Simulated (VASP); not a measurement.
WS2, 3 atoms in the cell. The structure is trigonal, space group R3m (No. 160). Conventional cell: a = 3.121 Å, b = 3.121 Å, c = 20.052 Å, α = 90.00°, β = 90.00°, γ = 120.00°. Within 3.4 Å of W (site symmetry 3m) lie 6 S at 2.54 Å and 6 W at 3.12 Å. S (site symmetry 3m) has 3 W at 2.54 Å and 6 S at 3.12 Å within 3.4 Å. S (site symmetry 3m) has 3 W at 2.54 Å and 6 S at 3.12 Å within 3.4 Å. 

| Quantity | Value |
| --- | --- |
| Program | VASP 6.6.1 |
| Task | single point |
| Functional | PBEsol |
| Dispersion | D3(BJ) |
| Potentials or basis | VASP PAW PBE potentials, release 64 (W_sv, S) |
| Cutoff | 520 eV |
| k mesh | 12 × 12 × 12 |
| Occupations | gaussian, width 0.05 eV |
| Spin | no spin polarisation |
| Dipole correction | no |
| Further INCAR settings | ALGO = Normal; EDIFF = 1e-06; NBANDS = 20 |

Potentials or basis: VASP PAW PBE potentials, release 64 (W_sv, S).

Command:

```bash
$ cat potpaw_PBE.64/W_sv/POTCAR potpaw_PBE.64/S/POTCAR > POTCAR
$ mpirun -np 1 vasp_std > vasp.out
```

Hardware: 1 thread of Intel(R) Xeon(R) Platinum 8259CL CPU @ 2.50GHz (Skylake/Cascade Lake), with other jobs on the host.

Estimate the wall time of this run.

Run time: 17 min on 1 thread of Intel(R) Xeon(R) Platinum 8259CL CPU @ 2.50GHz (Skylake/Cascade Lake) (shared host), peak memory 0.48 GiB. Counts: scf iterations 14, k points 189.
